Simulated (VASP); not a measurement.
# LiCl in VASP: notebook

The runs below take LiCl through single point, relaxation of cell and atoms, with PBE.

All numbers are computed with VASP 6.6.1; they aren't measurements. Logs are shortened: lines on timing, memory, paths and dates and some standing lists are left out, and cuts for length are marked.

## 1. The cell of the first run

The structure is hexagonal, space group P6_3mc (No. 186). The conventional cell has a = 3.906 Å, b = 3.906 Å, c = 19.028 Å, α = 90.00°, β = 90.00°, γ = 120.00°. Li (site symmetry 3m) has 4 Cl at 2.38 to 2.39 Å within 3.1 Å. Within 3.2 Å of Li (site symmetry 3m) lie 4 Cl at 2.39 Å. Within 3.1 Å of Li (site symmetry 3m) lie 4 Cl at 2.38 to 2.39 Å. Within 3.1 Å of Cl (site symmetry 3m) lie 4 Li at 2.38 Å. Cl (site symmetry 3m) has 4 Li at 2.39 Å within 3.2 Å. Cl (site symmetry 3m) has 4 Li at 2.39 Å within 3.2 Å.

The cell was generated, and may not be a known phase.

## 2. Single point, PBE

INCAR

```
SYSTEM = LiCl
  ALGO = Normal
  EDIFF = 1E-7
  ENCUT = 520
  GGA = PE
  ISIF = 2
  ISMEAR = 0
  LASPH = .TRUE.
  LCHARG = .TRUE.
  LELF = .TRUE.
  LREAL = .FALSE.
  LVHAR = .TRUE.
  LWAVE = .FALSE.
  NBANDS = 42
  NELM = 80
  PREC = Accurate
  SIGMA = 0.02
```

KPOINTS

```
k-points
0
G
  6 6 2
  0 0 0
```

POSCAR

```
LiCl
1.0
    3.9062182968      0.0000000000      0.0000000000
   -1.9531091484      3.3828842778      0.0000000000
    0.0000000000      0.0000000000     19.0281552660
Li Cl
6 6
Direct
    0.0000000000      0.0000000000      0.1875685125
    0.0000000000      0.0000000000      0.6875685125
    0.3333333333      0.6666666667      0.5205812156
    0.6666666667      0.3333333333      0.0205812156
    0.3333333333      0.6666666667      0.8535168017
    0.6666666667      0.3333333333      0.3535168017
    0.0000000000      0.0000000000      0.3128182055
    0.0000000000      0.0000000000      0.8128182055
    0.3333333333      0.6666666667      0.9792553037
    0.6666666667      0.3333333333      0.4792553037
    0.3333333333      0.6666666667      0.6462599609
    0.6666666667      0.3333333333      0.1462599609
```

Potentials or basis: VASP PAW PBE potentials, release 64 (Li_sv, Cl).

On the command line:

```bash
$ cat potpaw_PBE.64/Li_sv/POTCAR potpaw_PBE.64/Cl/POTCAR > POTCAR
$ mpirun -np 1 vasp_std > vasp.out
```

OUTCAR:

```text
SYSTEM = LiCl
   EDIFF = 1E-7
   ENCUT = 520
   GGA = PE
   ISIF = 2
   ISMEAR = 0
   LASPH = .TRUE.
   LREAL = .FALSE.
   NELM = 80
   PREC = Accurate

 ion  position               nearest neighbor table
   1  0.000  0.000  0.188-   7 2.38  12 2.39  12 2.39  12 2.39
   2  0.000  0.000  0.688-   8 2.38  11 2.39  11 2.39  11 2.39
   3  0.333  0.667  0.521-  10 2.39  10 2.39  10 2.39  11 2.39
   4  0.667  0.333  0.021-   9 2.39   9 2.39   9 2.39  12 2.39
   5  0.333  0.667  0.854-   8 2.38   8 2.38   8 2.38   9 2.39
   6  0.667  0.333  0.354-   7 2.38   7 2.38   7 2.38  10 2.39
   7  0.000  0.000  0.313-   1 2.38   6 2.38   6 2.38   6 2.38
   8  0.000  0.000  0.813-   2 2.38   5 2.38   5 2.38   5 2.38
   9  0.333  0.667  0.979-   4 2.39   4 2.39   4 2.39   5 2.39
  10  0.667  0.333  0.479-   3 2.39   3 2.39   3 2.39   6 2.39
  11  0.333  0.667  0.646-   2 2.39   2 2.39   2 2.39   3 2.39
  12  0.667  0.333  0.146-   1 2.39   1 2.39   1 2.39   4 2.39

  LATTYP: Found a hexagonal cell.
 ALAT       =     3.9062182968
 C/A-ratio  =     4.8712472832

  Lattice vectors:

 A1 = (   3.9062182968,   0.0000000000,   0.0000000000)
 A2 = (  -1.9531091484,   3.3828842778,   0.0000000000)
 A3 = (   0.0000000000,   0.0000000000,  19.0281552660)

Analysis of symmetry for initial positions (statically):
=====================================================================
 Subroutine PRICEL returns:
 Original cell was already a primitive cell.

 Routine SETGRP: Setting up the symmetry group for a
 hexagonal supercell.

 Subroutine GETGRP returns: Found 12 space group operations
 (whereof  6 operations were pure point group operations)
 out of a pool of 24 trial point group operations.

The static configuration has the point symmetry C_3v.
 The point group associated with its full space group is C_6v.

Analysis of symmetry for dynamics (positions and initial velocities):
=====================================================================
 Subroutine PRICEL returns:
 Original cell was already a primitive cell.

 Routine SETGRP: Setting up the symmetry group for a
 hexagonal supercell.

 Subroutine GETGRP returns: Found 12 space group operations
 (whereof  6 operations were pure point group operations)
 out of a pool of 24 trial point group operations.

The dynamic configuration has the point symmetry C_3v.
 The point group associated with its full space group is C_6v.

 Subroutine INISYM returns: Found 12 space group operations
 (whereof  6 operations are pure point group operations),
 and found     1 'primitive' translations

----------------------------------------------------------------------------------------

                                     Primitive cell

  volume of cell :     251.4435

  direct lattice vectors                    reciprocal lattice vectors
     3.906218297  0.000000000  0.000000000     0.256002078  0.147802868  0.000000000
    -1.953109148  3.382884278  0.000000000     0.000000000  0.295605737  0.000000000
     0.000000000  0.000000000 19.028155266     0.000000000  0.000000000  0.052553702

  length of vectors
     3.906218297  3.906218297 19.028155266     0.295605737  0.295605737  0.052553702

  position of ions in fractional coordinates (direct lattice)
     0.000000000  0.000000000  0.187568513
     0.000000000  0.000000000  0.687568513
     0.333333333  0.666666667  0.520581216
     0.666666667  0.333333333  0.020581216
     0.333333333  0.666666667  0.853516802
     0.666666667  0.333333333  0.353516802
     0.000000000  0.000000000  0.312818206
     0.000000000  0.000000000  0.812818206
     0.333333333  0.666666667  0.979255304
     0.666666667  0.333333333  0.479255304
     0.333333333  0.666666667  0.646259961
     0.666666667  0.333333333  0.146259961

  ion indices of the primitive-cell ions
   primitive index   ion index
                 1           1
                 2           2
                 3           3
                 4           4
                 5           5
                 6           6
                 7           7
                 8           8
                 9           9
                10          10
                11          11
                12          12

----------------------------------------------------------------------------------------

 KPOINTS: k-points

Automatic generation of k-mesh.
 Grid dimensions read from file:
 generate k-points for:    6    6    2

 Generating k-lattice:

  Cartesian coordinates                     Fractional coordinates (reciprocal lattice)
     0.042667013  0.024633811  0.000000000     0.166666667  0.000000000  0.000000000
     0.000000000  0.049267623  0.000000000     0.000000000  0.166666667  0.000000000
     0.000000000  0.000000000  0.026276851     0.000000000  0.000000000  0.500000000

  Length of vectors
     0.049267623  0.049267623  0.026276851

  Shift w.r.t. Gamma in fractional coordinates (k-lattice)
     0.000000000  0.000000000  0.000000000

 Subroutine IBZKPT returns following result:
 ===========================================

 Found     14 irreducible k-points:

 Following reciprocal coordinates:
            Coordinates               Weight
  0.000000  0.000000  0.000000      1.000000
  0.166667  0.000000  0.000000      6.000000
  0.333333 -0.000000  0.000000      6.000000
  0.500000  0.000000  0.000000      3.000000
  0.166667  0.166667  0.000000      6.000000
  0.333333  0.166667  0.000000     12.000000
  0.333333  0.333333  0.000000      2.000000
  0.000000  0.000000  0.500000      1.000000
  0.166667  0.000000  0.500000      6.000000
  0.333333 -0.000000  0.500000      6.000000
  0.500000  0.000000  0.500000      3.000000
  0.166667  0.166667  0.500000      6.000000
  0.333333  0.166667  0.500000     12.000000
  0.333333  0.333333  0.500000      2.000000
   k-points           NKPTS =     14   k-points in BZ     NKDIM =     14   number of bands    NBANDS=     42
   number of dos      NEDOS =    301   number of ions     NIONS =     12
   total plane-waves  NPLWV = 129600
   dimension x,y,z NGX =    30 NGY =   30 NGZ =  144
   dimension x,y,z NGXF=    60 NGYF=   60 NGZF=  288
   ions per type =               6   6
   NGX,Y,Z   is equivalent  to a cutoff of  12.77, 12.77, 12.58 a.u.
   NGXF,Y,Z  is equivalent  to a cutoff of  25.54, 25.54, 25.16 a.u.
 SYSTEM =  LiCl
   PREC   = accura    normal or accurate (medium, high low for compatibility)
   ISTART =      0    job   : 0-new  1-cont  2-samecut
   ICHARG =      2    charge: 1-file 2-atom 10-const
   ISPIN  =      1    spin polarized calculation?
   LNONCOLLINEAR =      F non collinear calculations
   LSORBIT =      F    spin-orbit coupling
   LASPH  =      T    aspherical Exc in radial PAW
   ENCUT  =  520.0 eV  38.22 Ry    6.18 a.u.   7.26  7.26 35.38*2*pi/ulx,y,z
   NELM   =     80;   NELMIN=  2; NELMDL= -5     # of ELM steps
   EDIFF  = 0.1E-06   stopping-criterion for ELM
   LREAL  =      F    real-space projection
   EDIFFG = 0.1E-05   stopping-criterion for IOM
   NSW    =      0    number of steps for IOM
   IBRION =     -1    ionic relax: 0-MD 1-quasi-New 2-CG
   NFREE  =      0    steps in history (QN), initial steepest desc. (CG)
   ISIF   =      2    stress and relaxation
   ISYM   =      2    0-nonsym 1-usesym 2-fastsym
   POTIM  = 0.5000    time-step for ionic-motion
   TEBEG  =    0.0;   TEEND  =   0.0 temperature during run
   PSTRESS=    0.0 pullay stress
   NELECT =      60.0000    total number of electrons
   NUPDOWN=      -1.0000    fix difference up-down
   EMIN   =  10.00;   EMAX   =-10.00  energy-range for DOS
   EFERMI =   0.00;   METHOD = LEGACY
   ISMEAR =     0;   SIGMA  =   0.02  broadening in eV -4-tet -1-fermi 0-gaus
   EFERMI_NEDOS =   21; number of points for ismear=-14 and -15
   IALGO  =     38    algorithm
   IMIX   =      4    mixing-type and parameters
     AMIX     =   0.40;   BMIX     =  1.00
     AMIX_MAG =   1.60;   BMIX_MAG =  1.00
  volume/ion in A,a.u.               =      20.95       141.40
  Fermi-wavevector in a.u.,A,eV,Ry     =   1.015419  1.918863 14.028627  1.031075
  Thomas-Fermi vector in A             =   2.148703
   LORBIT       =      0    0 simple, 1 ext, 2 COOP (PROOUT), +10 PAW based schemes
   GGA     = PE    functional components
   LHFCALC =     F    Hartree Fock is set to
   AEXX    =    0.0000 exact exchange contribution
   IVDW    =     0    specifies the selected vdW correction
   LEPSILON=     F    determine dielectric tensor
   LRPA    =     F    only Hartree local field effects (RPA)
 non-spin polarized calculation
 Gauss-broadening in eV      SIGMA  =   0.02
  energy-cutoff  :      520.00
  volume of cell :      251.44
 maximum number of plane-waves:      6845
 NGX is ok and might be reduce to    30

 number of electron      59.9999965 magnetization

 Free energy of the ion-electron system (eV)
  ---------------------------------------------------
  ext. energy  EPLUGINS =         0.00000000
  ---------------------------------------------------
  free energy    TOTEN  =       -44.58187029 eV

  energy without entropy =      -44.58187029  energy(sigma->0) =      -44.58187029

 E-fermi :  -1.1869     XC(G=0):  -7.6232

 val. band max:       -1.2746274835   @ k =   0.0000   0.0000   0.0000
 cond. band min:       4.6848776748   @ k =   0.0000   0.0000   0.0000
 fundamental gap:      5.9595051583
 Fermi energy:        -1.1869111342

 k-point     1 :       0.0000    0.0000    0.0000
  band No.  band energies     occupation
      1     -44.1950      2.00000
      2     -44.1949      2.00000
      3     -44.1920      2.00000
      4     -44.1920      2.00000
      5     -44.1817      2.00000
      6     -44.1817      2.00000
[... 34 lines left out ...]
     41       8.9512      0.00000
     42       8.9963      0.00000

 k-point     2 :       0.1667    0.0000    0.0000
  band No.  band energies     occupation
      1     -44.1947      2.00000
      2     -44.1947      2.00000
      3     -44.1918      2.00000
      4     -44.1918      2.00000
      5     -44.1815      2.00000
      6     -44.1815      2.00000
[... 34 lines left out ...]
     41       8.9682      0.00000
     42       9.0631      0.00000

 k-point     3 :       0.3333   -0.0000    0.0000
  band No.  band energies     occupation
      1     -44.1942      2.00000
      2     -44.1942      2.00000
      3     -44.1914      2.00000
      4     -44.1914      2.00000
      5     -44.1810      2.00000
      6     -44.1810      2.00000
[... 34 lines left out ...]
     41       8.9027      0.00000
     42       9.1539      0.00000

 k-point     4 :       0.5000    0.0000    0.0000
  band No.  band energies     occupation
      1     -44.1940      2.00000
      2     -44.1940      2.00000
      3     -44.1912      2.00000
      4     -44.1911      2.00000
      5     -44.1808      2.00000
      6     -44.1808      2.00000
[... 394 lines left out ...]
     41       8.9821      0.00000
     42       8.9823      0.00000

 k-point    13 :       0.3333    0.1667    0.5000
  band No.  band energies     occupation
      1     -44.1940      2.00000
      2     -44.1940      2.00000
      3     -44.1911      2.00000
      4     -44.1911      2.00000
      5     -44.1808      2.00000
      6     -44.1808      2.00000
[... 34 lines left out ...]
     41       8.8561      0.00000
     42       8.8561      0.00000

 k-point    14 :       0.3333    0.3333    0.5000
  band No.  band energies     occupation
      1     -44.1939      2.00000
      2     -44.1939      2.00000
      3     -44.1910      2.00000
      4     -44.1910      2.00000
      5     -44.1807      2.00000
      6     -44.1807      2.00000
[... 34 lines left out ...]
     41       8.7323      0.00000
     42       8.7323      0.00000

------------------------ aborting loop because EDIFF is reached ----------------------------------------

  FORCE on cell =-STRESS in cart. coord.  units (eV):
  Direction    XX          YY          ZZ          XY          YZ          ZX
  --------------------------------------------------------------------------------------
  -------------------------------------------------------------------------------------
  Total       -0.0767487     -0.0767487     -0.0851580      0.0000000     -0.0000000      0.0000000
  in kB       -0.4890367     -0.4890367     -0.5426198      0.0000000     -0.0000000      0.0000000
  external PRESSURE =      -0.5068978 kB  Pullay stress =       0.0000000 kB

 VOLUME and BASIS-vectors are now :
 -----------------------------------------------------------------------------
  energy-cutoff  :      520.00
  volume of cell :      251.44
      direct lattice vectors                 reciprocal lattice vectors
     3.906218297  0.000000000  0.000000000     0.256002078  0.147802868  0.000000000
    -1.953109148  3.382884278  0.000000000     0.000000000  0.295605737  0.000000000
     0.000000000  0.000000000 19.028155266     0.000000000  0.000000000  0.052553702

 POSITION                                       TOTAL-FORCE (eV/Angst)
 -----------------------------------------------------------------------------------
      0.00000      0.00000      3.56908         0.000000      0.000000      0.000265
      0.00000      0.00000     13.08316        -0.000000      0.000000      0.000265
     -0.00000      2.25526      9.90570        -0.000000     -0.000000      0.000116
      1.95311      1.12763      0.39162         0.000000      0.000000      0.000116
     -0.00000      2.25526     16.24085        -0.000000     -0.000000     -0.000235
      1.95311      1.12763      6.72677         0.000000     -0.000000     -0.000235
      0.00000      0.00000      5.95235         0.000000     -0.000000      0.000079
      0.00000      0.00000     15.46643         0.000000      0.000000      0.000079
     -0.00000      2.25526     18.63342         0.000000     -0.000000     -0.000205
      1.95311      1.12763      9.11934        -0.000000      0.000000     -0.000205
     -0.00000      2.25526     12.29713        -0.000000      0.000000     -0.000020
      1.95311      1.12763      2.78306         0.000000      0.000000     -0.000020
 -----------------------------------------------------------------------------------
    total drift:                               -0.000001     -0.000002      0.001264

  FREE ENERGIE OF THE ION-ELECTRON SYSTEM (eV)
  ---------------------------------------------------
  free  energy   TOTEN  =       -44.5818702936 eV

  energy  without entropy=      -44.5818702936  energy(sigma->0) =      -44.58187029
```

Run time: 8.4 min. Hardware: 1 thread of Intel Xeon 8259CL, shared host; peak memory 0.36 GiB.

Results:

```yaml
Free_energy: -44.5819 eV
Band_gap_on_the_k_mesh: 5.96 eV
```

Caveat: the cutoff is under 1.25 times the usual one of these potentials, so pressure, stress and relaxed cells hold a basis-set (Pulay) error. A k mesh can miss the band edges.

## 3. Relaxation of cell and atoms, PBE

This run uses another cell than the first one, of 15.25 Å³/atom.

INCAR

```
  PREC = Accurate
  ENCUT = 600
  EDIFF = 1E-6
  ISMEAR = 0
  SIGMA = 0.1
  LREAL = False
  LASPH = True
  NELM = 60
  ALGO = Normal
  ISIF = 3
  LWAVE = False
  LCHARG = False
  GGA = PE
  IBRION = 2
  NSW = 90
  EDIFFG = -0.04
```

KPOINTS

```
Automatic mesh
0
Gamma
  6 6 1
```

POSCAR

```
LiCl
1.0
    3.5066905400      0.0000000000      0.0000000000
   -1.7533452700      3.0368830900      0.0000000000
    0.0000000000      0.0000000000     17.1791899200
Li Cl
6 6
Direct
    0.0000000000      0.0000000000      0.1875000000
    0.0000000000      0.0000000000      0.6875000000
    0.3333333300      0.6666666700      0.5208299800
    0.6666666700      0.3333333300      0.0208299800
    0.3333333300      0.6666666700      0.8541700200
    0.6666666700      0.3333333300      0.3541700200
    0.0000000000      0.0000000000      0.3125000000
    0.0000000000      0.0000000000      0.8125000000
    0.3333333300      0.6666666700      0.9791700200
    0.6666666700      0.3333333300      0.4791700200
    0.3333333300      0.6666666700      0.6458299800
    0.6666666700      0.3333333300      0.1458299800
```

Potentials or basis: VASP PAW PBE potentials, release 64 (Li_sv, Cl).

On the command line:

```bash
$ cat potpaw_PBE.64/Li_sv/POTCAR potpaw_PBE.64/Cl/POTCAR > POTCAR
$ mpirun -np 1 vasp_std > vasp.out
```

It took 8.7 min on 1 thread of Intel Xeon 8259CL, shared host; peak memory 0.3 GiB.

Results (log left out):

```
Free energy                           : -44.5368 eV
Relaxed volume                        : 20.76 Å³/atom
Relaxed cell                          : a = 3.887 Å, b = 3.887 Å, c = 19.033 Å, α = 90.00°, β = 90.00°, γ = 120.00°
Space group after relaxing (to 0.1 Å) : P6_3mc (No. 186)
Energy gained by relaxing             : 203.4 meV/atom
Ionic steps                           : 4
Pressure after relaxing               : 0.1 GPa
Largest force after relaxing          : 0.018 eV/Å
Band gap on the k mesh                : 6.01 eV
```

Forces on the atoms (eV/Å):
```
Li   0.000  0.000  0.005
Li   0.000  0.000  0.005
Li   0.000  0.000 -0.006
Li   0.000  0.000 -0.006
Li   0.000  0.000 -0.018
Li   0.000  0.000 -0.018
Cl   0.000  0.000  0.005
Cl   0.000  0.000  0.005
Cl   0.000  0.000  0.001
Cl   0.000  0.000  0.001
Cl   0.000  0.000  0.012
Cl   0.000  0.000  0.012
```

Stress tensor (GPa, compression positive):
```
0.13 0.00 0.00
0.00 0.13 0.00
0.00 0.00 0.04
```

The path:
| step | energy change (eV) | largest force (eV/Å) | pressure (GPa) | volume (Å³) |
| --- | --- | --- | --- | --- |
| 1 | 0.0000 | 0.0279 | 15.18 | 182.95 |
| 2 | -2.1751 | 0.0192 | 3.57 | 223.92 |
| 3 | -2.4190 | 0.0179 | 0.90 | 242.07 |
| 4 | -2.4406 | 0.0178 | 0.10 | 249.10 |

Final structure:
```
Li Cl
1.0
     3.88744    0.00000    0.00000
    -1.94372    3.36662    0.00000
     0.00000    0.00000   19.03333
Li Cl
6 6
Direct
  0.00000 0.00000 0.18754
  0.00000 0.00000 0.68754
  0.33333 0.66667 0.52081
  0.66667 0.33333 0.02081
  0.33333 0.66667 0.85405
  0.66667 0.33333 0.35405
  0.00000 0.00000 0.31258
  0.00000 0.00000 0.81258
  0.33333 0.66667 0.97919
  0.66667 0.33333 0.47919
  0.33333 0.66667 0.64583
  0.66667 0.33333 0.14583
```

Levels at points of the mesh, in eV from the valence-band top:
| k point | band 26 | band 27 | band 28 | band 29 | band 30 | band 31 | band 32 | band 33 | band 34 | band 35 |
| --- | --- | --- | --- | --- | --- | --- | --- | --- | --- | --- |
| (0.00, 0.00, 0.00) | -0.07 | -0.07 | 0.00 | 0.00 | 0.00 | 6.01 | 6.67 | 6.70 | 7.80 | 7.85 |
| (0.50, 0.00, 0.00) | -0.50 | -0.44 | -0.43 | -0.35 | -0.29 | 6.87 | 7.08 | 7.66 | 7.80 | 8.51 |

Caveat: the cutoff is under 1.25 times the usual one of these potentials, so pressure, stress and relaxed cells hold a basis-set (Pulay) error; the volume moved by over 15 % at a fixed basis, so the end points are rough.

(Part 1 of 2 ends here.)
